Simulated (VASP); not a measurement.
Write the native input for VASP 6.6.1 that does the following.

- Task: single point
- Functional: PBE
- Dispersion: D3(BJ)
- Potentials or basis: VASP PAW PBE potentials, release 64 (Pt, S)
- Cutoff: 400 eV
- k mesh: 9 × 9 × 1
- Occupations: gaussian, width 0.05 eV
- Spin: no spin polarisation
- Dipole correction: yes
- Further INCAR settings: ALGO = Normal; EDIFF = 1e-06; NBANDS = 31; NELMDL = -8

The structure of PtS2 lies in POSCAR:

```
PtS2
1.0
    3.5413053603      0.0000000000      0.0000000000
   -1.7706526802      3.0668604046      0.0000000000
    0.0000000000      0.0000000000     22.4677553664
Pt S
2 4
Direct
    0.0000000000      0.0000000000      0.2555635286
    0.1666666667      0.6666666667      0.5303518901
    0.3333333333      0.6666666667      0.3108400269
    0.6666666667      0.3333333333      0.2002870303
    0.5000000000      1.3333333333      0.5856283884
    0.8333333333      1.0000000000      0.4750753918
```

This cell differs from its parent crystal: layers slid over each other.

The input as run:

INCAR

```
SYSTEM = PtS2
ALGO = Normal
DIPOL = 0.5 0.5 0.393
EDIFF = 1E-6
ENCUT = 400
GGA = PE
GGA_COMPAT = .FALSE.
IDIPOL = 3
ISIF = 2
ISMEAR = 0
IVDW = 12
LASPH = .TRUE.
LCHARG = .FALSE.
LDIPOL = .TRUE.
LREAL = .FALSE.
LWAVE = .FALSE.
NBANDS = 31
NELM = 120
NELMDL = -8
PREC = Accurate
SIGMA = 0.05
```

KPOINTS

```
k-points
0
G
  9 9 1
  0 0 0
```

Potentials or basis: VASP PAW PBE potentials, release 64 (Pt, S).

Run with:

```bash
$ cat potpaw_PBE.64/Pt/POTCAR potpaw_PBE.64/S/POTCAR > POTCAR
$ mpirun -np 1 vasp_std > vasp.out
```

It gave:

```
Largest force              : 0.056 eV/Å
Band gap on the k mesh     : 1.56 eV (least direct gap 1.65 eV)
Dispersion energy per atom : -0.309 eV
```

Caveat: the cell differs from its parent crystal (layers slid over each other); spin-orbit coupling is left out, which moves the levels of the heavy elements.

Run time: 9.1 min on 1 thread of Intel Xeon 8259CL (shared host), peak memory 0.38 GiB.
